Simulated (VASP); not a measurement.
# K (Pm-3m) in VASP: further runs

Runs on K. Level: r2SCAN. Tasks: single point.

Program: VASP 6.6.1. These are calculated values, not measurements. Logs are shortened: lines on timing, memory, paths and dates and some standing lists are left out, and cuts for length are marked.

## (1) The cell of the first run

Symmetry: Pm-3m, No. 221, cubic system. The conventional cell has a = 4.299 Å, b = 4.299 Å, c = 4.299 Å, α = 90.00°, β = 90.00°, γ = 90.00°. Within 5.6 Å of K (site symmetry m-3m) lie 6 K at 4.30 Å.

This isn't the form of K at room conditions, which is bcc.

## (2) Single point, r2SCAN (79.43 Å³/atom)

POSCAR reads:

```
K
1.0
    4.2986541784      0.0000000000      0.0000000000
    0.0000000000      4.2986541784      0.0000000000
    0.0000000000      0.0000000000      4.2986541784
K
1
Direct
    0.0000000000      0.0000000000      0.0000000000
```

INCAR.step1 reads:

```
PREC     = Accurate       # precision mode
ENCUT    = 550            # plane-wave cutoff, eV
ISMEAR   = -1             # smearing method
SIGMA    = 0.1            # smearing width, eV
LREAL    = False          # projectors in reciprocal space
LASPH    = True           # aspherical terms in the spheres
NELM     = 120            # most SCF steps
NBANDS   = 10             # bands
GGA      = PE             # functional
ALGO     = Normal         # electronic algorithm
EDIFF    = 1E-5           # SCF threshold, eV
LWAVE    = True           # write WAVECAR
LCHARG   = False          # write CHGCAR
GGA_COMPAT= False
```

INCAR.step2 reads:

```
PREC     = Accurate       # precision mode
ENCUT    = 550            # plane-wave cutoff, eV
EDIFF    = 1E-6           # SCF threshold, eV
ISMEAR   = -1             # smearing method
SIGMA    = 0.1            # smearing width, eV
LREAL    = False          # projectors in reciprocal space
LASPH    = True           # aspherical terms in the spheres
NELM     = 120            # most SCF steps
ALGO     = Normal         # electronic algorithm
ISIF     = 2              # what is computed and relaxed
LWAVE    = False          # write WAVECAR
LCHARG   = False          # write CHGCAR
METAGGA  = R2SCAN         # meta-GGA
LMIXTAU  = True         
NBANDS   = 10             # bands
ISTART   = 1            
GGA_COMPAT= False
```

KPOINTS reads:

```
Automatic mesh
0
Gamma
  8 8 8
```

Potentials or basis: VASP PAW PBE potentials, release 64 (K_sv).

Command:

```bash
$ cat potpaw_PBE.64/K_sv/POTCAR > POTCAR
$ cp INCAR.step1 INCAR
$ mpirun -np 1 vasp_std > vasp.out
$ cp INCAR.step2 INCAR
$ mpirun -np 1 vasp_std > vasp.out
```

OUTCAR:

```text
PREC = Accurate
   ENCUT = 550
   EDIFF = 1E-6
   ISMEAR = -1
   LREAL = False
   LASPH = True
   NELM = 120
   ISIF = 2
   METAGGA = R2SCAN
   ISTART = 1

 ion  position               nearest neighbor table
   1  0.000  0.000  0.000-

  LATTYP: Found a simple cubic cell.
 ALAT       =     4.2986541784

  Lattice vectors:

 A1 = (   4.2986541784,   0.0000000000,   0.0000000000)
 A2 = (   0.0000000000,   4.2986541784,   0.0000000000)
 A3 = (   0.0000000000,   0.0000000000,   4.2986541784)

Analysis of symmetry for initial positions (statically):
=====================================================================
 Subroutine PRICEL returns:
 Original cell was already a primitive cell.

 Routine SETGRP: Setting up the symmetry group for a
 simple cubic supercell.

 Subroutine GETGRP returns: Found 48 space group operations
 (whereof 48 operations were pure point group operations)
 out of a pool of 48 trial point group operations.

The static configuration has the point symmetry O_h .

Analysis of symmetry for dynamics (positions and initial velocities):
=====================================================================
 Subroutine PRICEL returns:
 Original cell was already a primitive cell.

 Routine SETGRP: Setting up the symmetry group for a
 simple cubic supercell.

 Subroutine GETGRP returns: Found 48 space group operations
 (whereof 48 operations were pure point group operations)
 out of a pool of 48 trial point group operations.

The dynamic configuration has the point symmetry O_h .

 Subroutine INISYM returns: Found 48 space group operations
 (whereof 48 operations are pure point group operations),
 and found     1 'primitive' translations

----------------------------------------------------------------------------------------

                                     Primitive cell

  volume of cell :      79.4324

  direct lattice vectors                    reciprocal lattice vectors
     4.298654178  0.000000000  0.000000000     0.232630949  0.000000000  0.000000000
     0.000000000  4.298654178  0.000000000     0.000000000  0.232630949  0.000000000
     0.000000000  0.000000000  4.298654178     0.000000000  0.000000000  0.232630949

  length of vectors
     4.298654178  4.298654178  4.298654178     0.232630949  0.232630949  0.232630949

  position of ions in fractional coordinates (direct lattice)
     0.000000000  0.000000000  0.000000000

  ion indices of the primitive-cell ions
   primitive index   ion index
                 1           1

----------------------------------------------------------------------------------------

 KPOINTS: Automatic mesh

Automatic generation of k-mesh.
 Grid dimensions read from file:
 generate k-points for:    8    8    8

 Generating k-lattice:

  Cartesian coordinates                     Fractional coordinates (reciprocal lattice)
     0.029078869  0.000000000  0.000000000     0.125000000  0.000000000  0.000000000
     0.000000000  0.029078869  0.000000000     0.000000000  0.125000000  0.000000000
     0.000000000  0.000000000  0.029078869     0.000000000  0.000000000  0.125000000

  Length of vectors
     0.029078869  0.029078869  0.029078869

  Shift w.r.t. Gamma in fractional coordinates (k-lattice)
     0.000000000  0.000000000  0.000000000

 Subroutine IBZKPT returns following result:
 ===========================================

 Found     35 irreducible k-points:

 Following reciprocal coordinates:
            Coordinates               Weight
  0.000000  0.000000  0.000000      1.000000
  0.125000  0.000000  0.000000      6.000000
  0.250000  0.000000  0.000000      6.000000
  0.375000  0.000000  0.000000      6.000000
  0.500000  0.000000  0.000000      3.000000
  0.125000  0.125000  0.000000     12.000000
[... 16 lines left out ...]
  0.375000  0.375000  0.125000     24.000000
  0.500000  0.375000  0.125000     24.000000
 [... further k-points ...]
   k-points           NKPTS =     35   k-points in BZ     NKDIM =     35   number of bands    NBANDS=     10
   number of dos      NEDOS =    301   number of ions     NIONS =      1
   total plane-waves  NPLWV =  46656
   dimension x,y,z NGX =    36 NGY =   36 NGZ =   36
   dimension x,y,z NGXF=    72 NGYF=   72 NGZF=   72
   ions per type =               1
   NGX,Y,Z   is equivalent  to a cutoff of  13.92, 13.92, 13.92 a.u.
   NGXF,Y,Z  is equivalent  to a cutoff of  27.85, 27.85, 27.85 a.u.
 SYSTEM =  unknown system
   PREC   = accura    normal or accurate (medium, high low for compatibility)
   ISTART =      1    job   : 0-new  1-cont  2-samecut
   ICHARG =      0    charge: 1-file 2-atom 10-const
   ISPIN  =      1    spin polarized calculation?
   LNONCOLLINEAR =      F non collinear calculations
   LSORBIT =      F    spin-orbit coupling
   LASPH  =      T    aspherical Exc in radial PAW
   ENCUT  =  550.0 eV  40.42 Ry    6.36 a.u.   8.22  8.22  8.22*2*pi/ulx,y,z
   NELM   =    120;   NELMIN=  2; NELMDL=  0     # of ELM steps
   EDIFF  = 0.1E-05   stopping-criterion for ELM
   LREAL  =      F    real-space projection
   EDIFFG = 0.1E-04   stopping-criterion for IOM
   NSW    =      0    number of steps for IOM
   IBRION =     -1    ionic relax: 0-MD 1-quasi-New 2-CG
   NFREE  =      0    steps in history (QN), initial steepest desc. (CG)
   ISIF   =      2    stress and relaxation
   ISYM   =      2    0-nonsym 1-usesym 2-fastsym
   POTIM  = 0.5000    time-step for ionic-motion
   TEBEG  =    0.0;   TEEND  =   0.0 temperature during run
   PSTRESS=    0.0 pullay stress
   NELECT =       9.0000    total number of electrons
   NUPDOWN=      -1.0000    fix difference up-down
   EMIN   =  10.00;   EMAX   =-10.00  energy-range for DOS
   EFERMI =   0.00;   METHOD = LEGACY
   ISMEAR =    -1;   SIGMA  =   0.10  broadening in eV -4-tet -1-fermi 0-gaus
   EFERMI_NEDOS =   21; number of points for ismear=-14 and -15
   IALGO  =     38    algorithm
   IMIX   =      4    mixing-type and parameters
     AMIX     =   0.40;   BMIX     =  1.00
     AMIX_MAG =   1.60;   BMIX_MAG =  1.00
  volume/ion in A,a.u.               =      79.43       536.04
  Fermi-wavevector in a.u.,A,eV,Ry     =   0.792179  1.497001  8.538296  0.627547
  Thomas-Fermi vector in A             =   1.897866
   LORBIT       =      0    0 simple, 1 ext, 2 COOP (PROOUT), +10 PAW based schemes
   METAGGA = R2SCAN    functional components
   LHFCALC =     F    Hartree Fock is set to
   AEXX    =    0.0000 exact exchange contribution
   IVDW    =     0    specifies the selected vdW correction
   LEPSILON=     F    determine dielectric tensor
   LRPA    =     F    only Hartree local field effects (RPA)
 non-spin polarized calculation
  energy-cutoff  :      550.00
  volume of cell :       79.43
 maximum number of plane-waves:      2360
 NGX is ok and might be reduce to    36

 number of electron       9.0000001 magnetization

 Free energy of the ion-electron system (eV)
  ---------------------------------------------------
  ext. energy  EPLUGINS =         0.00000000
  ---------------------------------------------------
  free energy    TOTEN  =        -5.91796111 eV

  energy without entropy =       -5.89623957  energy(sigma->0) =       -5.90710034

 E-fermi :  -0.1773     XC(G=0):  -5.7018

 val. band max:       -0.3829418875   @ k =   0.3750   0.2500   0.1250
 cond. band min:      -0.1279953885   @ k =   0.5000   0.0000   0.0000
 fundamental gap:      0.2549464991
 Fermi energy:        -0.1773037967

 k-point     1 :       0.0000    0.0000    0.0000
  band No.  band energies     occupation
      1     -34.1102      2.00000
      2     -16.7741      2.00000
      3     -16.7741      2.00000
      4     -16.7741      2.00000
      5      -2.3834      2.00000
      6       3.0197      0.00000
      7       3.0197      0.00000
      8       6.4745      0.00000
      9       6.4745      0.00000
     10       6.4746      0.00000

 k-point     2 :       0.1250    0.0000    0.0000
  band No.  band energies     occupation
      1     -34.1096      2.00000
      2     -16.7865      2.00000
      3     -16.7731      2.00000
      4     -16.7731      2.00000
      5      -2.2289      2.00000
      6       2.8297      0.00000
      7       3.1001      0.00000
      8       5.8982      0.00000
      9       5.8982      0.00000
     10       6.2010      0.00000

 k-point     3 :       0.2500    0.0000    0.0000
  band No.  band energies     occupation
      1     -34.1081      2.00000
      2     -16.8162      2.00000
      3     -16.7705      2.00000
      4     -16.7705      2.00000
      5      -1.7758      2.00000
      6       2.1044      0.00000
      7       3.3163      0.00000
      8       5.3611      0.00000
      9       5.3611      0.00000
     10       6.0284      0.00000

 k-point     4 :       0.3750    0.0000    0.0000
  band No.  band energies     occupation
      1     -34.1066      2.00000
      2     -16.8457      2.00000
      3     -16.7679      2.00000
      4     -16.7679      2.00000
      5      -1.0523      1.99968
      6       1.0077      0.00001
      7       3.5763      0.00000
      8       5.0150      0.00000
      9       5.0150      0.00000
     10       6.5665      0.00000
[... 222 lines left out ...]
 k-point    22 :       0.5000    0.2500    0.1250
  band No.  band energies     occupation
      1     -34.1034      2.00000
      2     -16.8506      2.00000
      3     -16.8057      2.00000
      4     -16.7748      2.00000
      5       0.3384      0.01145
      6       0.7243      0.00024
      7       3.4485      0.00000
      8       3.7333      0.00000
      9       4.9101      0.00000
     10       5.3957      0.00000

 k-point    23 :       0.3750    0.3750    0.1250
  band No.  band energies     occupation
      1     -34.1025      2.00000
      2     -16.8357      2.00000
      3     -16.8346      2.00000
      4     -16.7733      2.00000
      5       0.2196      0.03707
      6       2.0119      0.00000
      7       2.2496      0.00000
      8       3.6867      0.00000
      9       4.9378      0.00000
     10       5.2816      0.00000

 k-point    24 :       0.5000    0.3750    0.1250
  band No.  band energies     occupation
      1     -34.1019      2.00000
      2     -16.8467      2.00000
      3     -16.8336      2.00000
      4     -16.7722      2.00000
      5       0.7609      0.00017
      6       1.4345      0.00000
      7       2.6029      0.00000
      8       3.2232      0.00000
      9       5.1225      0.00000
     10       5.2216      0.00000

 [... further k-points ...]

------------------------ aborting loop because EDIFF is reached ----------------------------------------

  FORCE on cell =-STRESS in cart. coord.  units (eV):
  Direction    XX          YY          ZZ          XY          YZ          ZX
  --------------------------------------------------------------------------------------
  -------------------------------------------------------------------------------------
  Total       -0.0026010     -0.0026010     -0.0026010     -0.0000000      0.0000000     -0.0000000
  in kB       -0.0524636     -0.0524636     -0.0524636     -0.0000000      0.0000000     -0.0000000
  external PRESSURE =      -0.0524636 kB  Pullay stress =       0.0000000 kB

 VOLUME and BASIS-vectors are now :
 -----------------------------------------------------------------------------
  energy-cutoff  :      550.00
  volume of cell :       79.43
      direct lattice vectors                 reciprocal lattice vectors
     4.298654178  0.000000000  0.000000000     0.232630949  0.000000000  0.000000000
     0.000000000  4.298654178  0.000000000     0.000000000  0.232630949  0.000000000
     0.000000000  0.000000000  4.298654178     0.000000000  0.000000000  0.232630949

 POSITION                                       TOTAL-FORCE (eV/Angst)
 -----------------------------------------------------------------------------------
      0.00000      0.00000      0.00000         0.000000      0.000000      0.000000
 -----------------------------------------------------------------------------------
    total drift:                                0.000000      0.000000     -0.000000

  FREE ENERGIE OF THE ION-ELECTRON SYSTEM (eV)
  ---------------------------------------------------
  free  energy   TOTEN  =        -5.9179611090 eV

  energy  without entropy=       -5.8962395714  energy(sigma->0) =       -5.90710034
```

It took 1.9 min on 1 thread of Intel Xeon 8481C, shared host; peak memory 0.22 GiB.

What came out:

| Property | Result |
| --- | --- |
| Free energy | -5.9180 eV |
| Pressure | 0.0 GPa |
| Band gap on the k mesh | zero (an odd number of electrons rules out a gap without spin polarisation) |

Caveat: the PAW data sets were made with another functional, which shifts forces and pressure a little.

## (3) Single point, r2SCAN (82.61 Å³/atom)

This run uses another cell than the first one, of 82.61 Å³/atom.

POSCAR reads:

```
K
1.0
    4.3552219046      0.0000000000      0.0000000000
    0.0000000000      4.3552219046      0.0000000000
    0.0000000000      0.0000000000      4.3552219046
K
1
Direct
    0.0000000000      0.0000000000      0.0000000000
```

INCAR.step1 reads:

```
SYSTEM = K
  ALGO = Normal
  EDIFF = 1E-5
  ENCUT = 550
  GGA = PE
  GGA_COMPAT = .FALSE.
  ISMEAR = -1
  LASPH = .TRUE.
  LCHARG = .FALSE.
  LREAL = .FALSE.
  LWAVE = .TRUE.
  NBANDS = 10
  NELM = 120
  PREC = Accurate
  SIGMA = 0.1
```

INCAR.step2 reads:

```
SYSTEM = K
  ALGO = Normal
  EDIFF = 1E-6
  ENCUT = 550
  GGA_COMPAT = .FALSE.
  ISIF = 2
  ISMEAR = -1
  ISTART = 1
  LASPH = .TRUE.
  LCHARG = .TRUE.
  LELF = .TRUE.
  LMIXTAU = .TRUE.
  LREAL = .FALSE.
  LVHAR = .TRUE.
  LWAVE = .FALSE.
  METAGGA = R2SCAN
  NBANDS = 10
  NELM = 120
  PREC = Accurate
  SIGMA = 0.1
```

KPOINTS reads:

```
k-points
0
G
  8 8 8
  0 0 0
```

Potentials or basis: VASP PAW PBE potentials, release 64 (K_sv).

Command:

```bash
$ cat potpaw_PBE.64/K_sv/POTCAR > POTCAR
$ cp INCAR.step1 INCAR
$ mpirun -np 1 vasp_std > vasp.out
$ cp INCAR.step2 INCAR
$ mpirun -np 1 vasp_std > vasp.out
```

Wall time 49 s (1 thread of Intel Xeon 6975P-C (Granite Rapids), shared host); peak memory 0.21 GiB.

Results (log left out):

```yaml
Free_energy: -5.9172 eV
Pressure: -0.1 GPa
Band_gap_on_the_k_mesh: zero (an odd number of electrons rules out a gap without spin polarisation)
```

Levels at points of the mesh, in eV from the Fermi level:
| k point | band 2 | band 3 | band 4 | band 5 | band 6 | band 7 |
| --- | --- | --- | --- | --- | --- | --- |
| (0.00, 0.00, 0.00) | -16.62 | -16.62 | -16.62 | -2.16 | 3.19 | 3.19 |
| (0.50, 0.00, 0.00) | -16.69 | -16.61 | -16.61 | 0.05 | 0.09 | 3.86 |
| (0.50, 0.50, 0.00) | -16.68 | -16.68 | -16.61 | 1.17 | 2.22 | 2.22 |
| (0.50, 0.50, 0.50) | -16.67 | -16.67 | -16.67 | 2.45 | 2.45 | 2.45 |

Caveat: the PAW data sets were made with another functional, which shifts forces and pressure a little.

(Continued in part 2 of 2.)

The gap in the log of VASP goes by the Fermi energy; the results here count the filled bands.